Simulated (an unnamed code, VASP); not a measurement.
Two plane-wave programs on LiCl

```
Li Cl
1.0
     5.11193    0.00000    0.48794
     0.00000    3.64116    0.00000
    -0.70450    0.00000    7.25700
Li Cl
4 4
Cartesian
  0.6610 2.7317 6.4732
  3.3941 0.9111 4.9002
  3.7464 0.9094 1.2717
  1.0133 2.7300 2.8447
  0.8376 0.9107 4.6577
  3.2176 2.7313 6.7157
  3.5698 2.7305 3.0872
  1.1899 0.9099 1.0292
```

Alike in both runs: functional PBE; k mesh 4 × 6 × 4; occupations gaussian, width 0.1 eV; no spin polarisation.

The unnamed code relaxed the structure, and its values are those at the end. VASP's run is a single point on that final structure, the one shown.

|  | VASP | unnamed code |
| --- | --- | --- |
| version | VASP 6.6.1 | unnamed code |
| potentials or method | VASP PAW PBE potentials, release 64 (Li_sv, Cl) | scalar-relativistic, plane waves, PAW |
| plane-wave cutoff (eV) | 520 | 420 |
| valence electrons in the cell | 40 | 40 |

|  | VASP | unnamed code | unnamed code less VASP |
| --- | --- | --- | --- |
| gap on the k mesh at the Fermi level (eV) | 6.27 | 6.26 | -0.012 |
| least direct gap on the mesh (eV) | 6.28 | 6.26 | -0.012 |

With one functional, cell and mesh, what is left measures potentials, basis and numerics.

Noted on VASP's run: the cutoff is under 1.25 times that of the potentials, so the pressure is a little rough.

Run times:

|  | unnamed code | VASP |
| --- | --- | --- |
| wall time | 74 s | not given |
| run on | 1 thread | 1 core |
| processor | Arm Neoverse V1 | AMD EPYC 9R45 (Zen 5) |
| launch command | `dft run input.yaml --threads 1 --pin off --max-ram 2560MiB --backend cpu --events-out ev --progress --plain --runs-dir out` | `mpirun -np 1 vasp_std > vasp.out` |

Each time is that of a single run on a host shared with other jobs, which can slow it. The unnamed code's time covers its whole relaxation, of 10 steps. The unnamed code was a development build.
